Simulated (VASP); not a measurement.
Wanted: the native input for a VASP 6.6.1 run.

```
Task                   : relaxation of shape and atoms at fixed volume
Functional             : PBE
Dispersion             : D3(BJ)
Potentials or basis    : VASP PAW PBE potentials, release 64 (Mg, I)
Cutoff                 : 600 eV
k mesh                 : 6 × 6 × 4
Occupations            : gaussian, width 0.02 eV
Spin                   : no spin polarisation
Dipole correction      : no
Further INCAR settings : ALGO = Normal; EDIFF = 1e-07; IBRION = 2; EDIFFG = -0.01; NSW = 50; ISIF = 4
```

The structure of MgI2 lies in POSCAR:

```
MgI2
1.0
    3.9894501736      0.0000000000      0.0000000000
   -1.9947250868      3.4549651975      0.0000000000
    0.0000000000      0.0000000000      6.4392657062
Mg I
1 2
Direct
    0.0000000000      0.0000000000      0.0000000000
    0.3333333333      0.6666666667      0.2572737391
    0.6666666667      0.3333333333      0.7427262609
```

The input as run:

INCAR

```
ALGO = Normal
EDIFF = 1E-7
EDIFFG = -0.01
ENCUT = 600
GGA = PE
GGA_COMPAT = False
IBRION = 2
ISIF = 4
ISMEAR = 0
IVDW = 12
LASPH = True
LCHARG = False
LREAL = False
LWAVE = False
NELM = 120
NELMIN = 4
NSW = 50
PREC = Accurate
SIGMA = 0.02
```

KPOINTS

```
k-points
0
Gamma
  6 6 4
```

Potentials or basis: VASP PAW PBE potentials, release 64 (Mg, I).

Command:

```sh
$ cat potpaw_PBE.64/Mg/POTCAR potpaw_PBE.64/I/POTCAR > POTCAR
$ mpirun -np 1 vasp_std > vasp.out
```

It gave:

* Energy gained by relaxing: 1.1 meV/atom
* Ionic steps: 6
* Pressure after relaxing: 3.3 GPa
* Band gap on the k mesh: 3.34 eV (least direct gap 3.91 eV)
* Dispersion energy per atom: -0.359 eV

Caveat: spin-orbit coupling is left out, which moves the levels of the heavy elements.

Wall time 98 s on 1 thread of Intel(R) Xeon(R) Processor (Emerald Rapids), with other jobs on the host, peak memory 0.26 GiB.
